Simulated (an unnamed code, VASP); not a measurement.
**Two plane-wave programs on Ga2AsP**

```
P Ga As
1.0
     3.67055    0.00000    0.00000
     0.00000    3.67055    0.00000
     0.00000    0.00000    5.31202
P Ga As
1 2 1
Direct
  0.00000 0.00000 0.00000
  0.00000 0.00000 0.50000
  0.50000 0.50000 0.00000
  0.50000 0.50000 0.50000
```

Alike in both runs: task single point; functional PBE; k mesh 6 × 6 × 4; occupations fermi-dirac, width 0.02 eV; no spin polarisation.

```csv
,VASP,unnamed code
version,VASP 6.6.1,unnamed code
potentials or method,"VASP PAW PBE potentials, release 64 (P, Ga_d, As)","plane waves, PAW"
plane-wave cutoff (eV),520,420
valence electrons in the cell,36,46
```

|  | VASP | unnamed code | unnamed code less VASP |
| --- | --- | --- | --- |
| pressure (GPa) | 2.5 | 2.3 | -0.15 |

The functional is the same, so the differences come from potentials, cutoffs and numerics. VASP's potentials hold 36 valence electrons a cell and the unnamed code's 46, so a difference there can come from the potentials and not from the codes.

Run times:

|  | VASP | unnamed code |
| --- | --- | --- |
| wall time | not given | 0.68 s |
| run on | 1 core | 4 threads |
| processor | Intel Xeon Platinum 8259CL (Skylake/Cascade Lake) | AMD EPYC 9R45 (Zen 5) |
| launch command | `mpirun -np 1 vasp_std > vasp.out` | `dft run input.yaml --threads 4 --pin off --max-ram 3686MiB --backend cpu --events-out ev --progress --plain --runs-dir out` |

Each time is that of a single run on a host shared with other jobs, which can slow it. A run may also have computed things that aren't shown. The unnamed code was a development build. These times show the scale of the cost.
